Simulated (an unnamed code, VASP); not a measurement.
**One calculation of MgF2, two programs**

```
Mg F
1.0
     0.00000    2.44839    2.44839
     2.44839    0.00000    2.44839
     2.44839    2.44839    0.00000
Mg F
1 2
Direct
  0.00000 0.00000 0.00000
  0.25000 0.25000 0.25000
  0.75000 0.75000 0.75000
```

Change from the starting cell: volume scaled by 0.94, LAPW.

Alike in both runs: task single point; functional PBE; k mesh 11 × 11 × 11; occupations fermi-dirac, width 0.08 eV; no spin polarisation.

|  | VASP | unnamed code |
| --- | --- | --- |
| version | VASP 6.6.1 | unnamed code |
| potentials or method | VASP PAW PBE potentials, release 64 (Mg, F), cutoff 600 eV | all-electron LAPW, scalar-relativistic |

```csv
,VASP,unnamed code,unnamed code less VASP
gap on the k mesh at the Fermi level (eV),6.58,6.61,+0.026
pressure (GPa),6.2,7.4,+1.28
```

The unnamed code ran all-electron here, and VASP with PAW potentials.

Run times:

- unnamed code: 16 s of wall time on 1 thread of an Intel Xeon Platinum 8488C (Sapphire Rapids), started by `dft run input.yaml --threads 1 --pin off --max-ram 3072MiB --backend cpu --events-out ev --progress --plain --runs-dir out`.

Each time is that of a single run on a host shared with other jobs, which can slow it. A time includes anything else that the run computed. The unnamed code was a development build.
